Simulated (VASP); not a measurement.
Runs of VASP 6.6.1 on GaW. The structure is that of space group Pm-3m (No. 221), or close to it. The cells are those of the table. The cell was generated, and may not be a known phase.

| task | cell | k mesh | cutoff (eV) | gap on the mesh (eV) | pressure (GPa) |
| --- | --- | --- | --- | --- | --- |
| single point | a = 3.129 Å, 2 atoms | 6 × 6 × 6 | 500 | none | 0.4 |
| relaxation of cell and atoms | relaxed from a = 3.129 Å, 2 atoms | 18 × 18 × 18 | 600 | none | 0.0 |
| single point | a = 3.127 Å, 2 atoms | 18 × 18 × 18 | 520 | none | 0.5 |
| single point | a = 3.439 Å, 2 atoms | 6 × 6 × 6 | 500 | none | (a) |
| relaxation of cell and atoms | relaxed from a = 3.439 Å, 2 atoms | 6 × 6 × 6 | 500 | none | 0.0 |

Alike in all rows: level PBE; potentials or basis VASP PAW PBE potentials, release 64 (Ga_d, W_sv); no spin polarisation; smearing gaussian 0.1 eV.

Task: Fill in the values left out.

Result: (a) -28.8.

Caveats: spin-orbit coupling is left out, which moves the levels of the heavy elements; the relaxation stopped at its first step, so nothing moved (at least some runs); the cell stands under tension (at least some runs).

A k mesh can miss the band edges, and the runs leave out spin-orbit coupling on Ga, W.

A gap of «none» marks levels without a gap at the run's occupations.

Wall times with 2 atoms in the input: PBE single point (3 runs), 8.2 to 62 s each; PBE cell relaxation (2 runs), 69 to 89 s each. They ran on one MPI rank of various AMD EPYC and Intel Xeon processors. Launch command: `mpirun -np 1 vasp_std > vasp.out`. Each time covers all that its run computed. The hosts were shared, so the times are rough.
